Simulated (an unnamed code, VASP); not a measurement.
## InB3As4 in VASP and in the unnamed code

```
CELL_PARAMETERS angstrom
5.15680 0.00000 0.00000
0.00000 5.15680 0.00000
0.00000 0.00000 5.15680
ATOMIC_POSITIONS crystal
B 0.50000 0.00000 0.00000
B 0.00000 0.50000 0.00000
B 0.00000 0.00000 0.50000
As 0.77350 0.22650 0.22650
As 0.22650 0.77350 0.22650
As 0.22650 0.22650 0.77350
As 0.77350 0.77350 0.77350
In 0.50000 0.50000 0.50000
```

Alike in both runs: task single point; functional HSE06; k mesh 4 × 4 × 4; occupations fermi-dirac, width 0.02 eV; no spin polarisation.

|  | VASP | unnamed code |
| --- | --- | --- |
| version | VASP 6.6.1 | unnamed code |
| potentials or method | VASP PAW PBE potentials, release 64 (B, As, In_d) | plane waves, PAW |
| plane-wave cutoff (eV) | 520 | 420 |
| valence electrons in the cell | 42 | 82 |

```tsv
	VASP	unnamed code	unnamed code less VASP
pressure (GPa)	-1.1	-0.9	+0.23
rms of the force components (eV/Å)	0.011	0.017	+0.0064
```

VASP's potentials hold 42 valence electrons a cell and the unnamed code's 82, so a difference there can come from the potentials and not from the codes. The unnamed code's warnings: stress exchange threshold loose, stress scf threshold loose.

Run times:

|  | VASP | unnamed code |
| --- | --- | --- |
| wall time | not given | 279 s |
| run on | 2 cores (one MPI rank each) | 4 threads |
| processor | Intel Xeon Platinum 8259CL (Skylake/Cascade Lake) | Intel Xeon at 2.5 GHz (Skylake/Cascade Lake) |
| launch command | `mpirun -np 2 vasp_std > vasp.out` | `dft run input.yaml --threads 4 --pin off --max-ram 6451MiB --backend cpu --events-out ev --progress --plain --runs-dir out` |

Each time is that of a single run on a host shared with other jobs, which can slow it. A run may also have computed things that aren't shown. The unnamed code was a development build.
